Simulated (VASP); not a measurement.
Input of a VASP 6.6.1 run:

File POSCAR:

```
GaAs
1.0
    0.0273834546      2.8321376990      2.8321376990
    2.8321376990      0.0273834546      2.8321376990
    2.8321376990      2.8321376990      0.0273834546
Ga As
1 1
Direct
    0.0006454996      0.0006454996      0.0006454996
    0.2493545004      0.2493545004      0.2493545004
```

The input INCAR.step1:

```
PREC = Accurate
ENCUT = 520
ISMEAR = 0
SIGMA = 0.01
LREAL = F
LASPH = T
NELM = 80
NBANDS = 16
GGA = PE
ALGO = Normal
EDIFF = 1E-4
LWAVE = T
LCHARG = F
```

File INCAR.step2:

```
PREC = Accurate
ENCUT = 520
EDIFF = 1E-7
ISMEAR = 0
SIGMA = 0.01
LREAL = F
LASPH = T
NELM = 80
ALGO = Normal
ISIF = 2
LWAVE = F
LCHARG = F
METAGGA = R2SCAN
LMIXTAU = T
NBANDS = 16
ISTART = 1
```

The input KPOINTS:

```
regular mesh
0
Gamma
  8 8 8
```

Potentials or basis: VASP PAW PBE potentials, release 64 (Ga_d, As).

Command:

```console
$ cat potpaw_PBE.64/Ga_d/POTCAR potpaw_PBE.64/As/POTCAR > POTCAR
$ cp INCAR.step1 INCAR
$ mpirun -np 1 vasp_std > vasp.out
$ cp INCAR.step2 INCAR
$ mpirun -np 1 vasp_std > vasp.out
```

(1) Estimate the pressure.

(2) Predict the band gap on the k mesh.

Answers

(1) 1.3 GPa.

(2) 1.02 eV.

Caveat: the cell differs from its parent crystal (epitaxial 111 strain -1.0%); the PAW data sets were made with another functional, which shifts forces and pressure a little.

Cost: the r2SCAN single point behind this (2 atoms in its input) took 2.5 min of wall time on one MPI rank of Intel Xeon Platinum 8375C (Ice Lake). The host was shared, so the time is rough.
